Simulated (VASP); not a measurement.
Set up this calculation in VASP 6.6.1, as the native input.

```
Task                   : single point
Functional             : PBE
Dispersion             : D3(BJ)
Potentials or basis    : VASP PAW PBE potentials, release 64 (C, H)
Cutoff                 : 520 eV
k mesh                 : 1 × 1 × 1
Occupations            : fermi-dirac, width 0.02 eV
Spin                   : no spin polarisation
Dipole correction      : no
Further INCAR settings : LREAL = Auto; ALGO = Normal; EDIFF = 1e-06; NBANDS = 58
```

The structure of H4C lies in POSCAR:

```
H4C
1.0
    7.3876590000      0.0000000000      0.0000000000
    0.0000000000      7.3876590000      0.0000000000
    0.0000000000      0.0000000000      7.3876590000
C H
8 32
Direct
   -0.0224157612      0.9288869451      0.5322660399
    0.6559994174      0.3564457970      0.9276145529
    0.8209907902      0.3853182720      0.4565993097
    0.3197088550      0.4144885410      0.5381677741
    0.7515777325      0.8377755389      0.1104409394
    0.2297074080      0.5870059785      0.0699815733
    0.5080635151      0.8998520370      0.6693324638
    0.1650725893      0.1112260325      0.9625782674
    0.0518702880      0.8616125893      0.6382400704
   -0.0974733674      1.0412906172      0.5966707451
   -0.1049858961      0.8437855618      0.4587786199
    0.0935749742      0.9774138195      0.4387993544
    0.5669454965      0.2426072996      0.9123864542
    0.6202912181      0.4427248199      1.0347797591
    0.6573936344      0.4299467531      0.8032179071
    0.7904669125      0.3136717599      0.9642432061
    0.9065388643      0.3957681317      0.5801025738
    0.9110869898      0.3491227735      0.3349775619
    0.7459196479      0.5074002468      0.4257641020
    0.7198626791      0.2695576501      0.4699323561
    0.2296261915      0.2997566618      0.5031228431
    0.4079370745      0.4394084784      0.4204444195
    0.3886616857      0.3636199234      0.6625508838
    0.2460319297      0.5401846512      0.5729419834
    0.8171330052      0.9274115115      0.2034609340
    0.7036735182      0.7160725745      0.1754547686
    0.8436908092      0.7972620285      0.0069034047
    0.6361961211      0.9031413063      0.0438298519
    0.0896765809      0.5575379156      0.0987322236
    0.2513651483      0.6942930095      0.1821280598
    0.2600553166      0.6451299390     -0.0590579506
    0.3056854682      0.4659662824      0.1144070131
    0.5896861238      1.0183198764      0.6819345614
    0.5965218481      0.7793808566      0.6508963124
    0.4208369661      0.9105726185      0.5519610475
    0.4193750686      0.8711419950      0.7931064496
    0.0532509689      0.2087670803      0.9646898970
    0.2503499417      0.1519155121      1.0737095472
    0.2272844483      0.1428463333      0.8352984349
    0.1172089833     -0.0289266194      0.9685476820
```

One way to write it, as run:

INCAR

```
SYSTEM = H4C
  ALGO = Normal
  EDIFF = 1E-6
  ENCUT = 520
  GGA = PE
  GGA_COMPAT = .FALSE.
  ISIF = 2
  ISMEAR = -1
  IVDW = 12
  LASPH = .TRUE.
  LCHARG = .TRUE.
  LELF = .TRUE.
  LREAL = Auto
  LVHAR = .TRUE.
  LWAVE = .FALSE.
  NBANDS = 58
  NELM = 120
  PREC = Accurate
  SIGMA = 0.02
```

KPOINTS

```
k-points
0
G
  1 1 1
  0 0 0
```

Potentials or basis: VASP PAW PBE potentials, release 64 (C, H).

Launch:

```console
$ cat potpaw_PBE.64/C/POTCAR potpaw_PBE.64/H/POTCAR > POTCAR
$ mpirun -np 1 vasp_gam > vasp.out
```

It gave:

```
Pressure                   : 0.5 GPa
Largest force              : 3.614 eV/Å
Band gap on the k mesh     : 7.14 eV
Dispersion energy per atom : -0.033 eV
```

Caveat: the k points lie up to 0.85 Å⁻¹ apart.

Wall time 59 s on 1 thread of Intel Xeon 8481C, with other jobs on the host, peak memory 0.37 GiB.
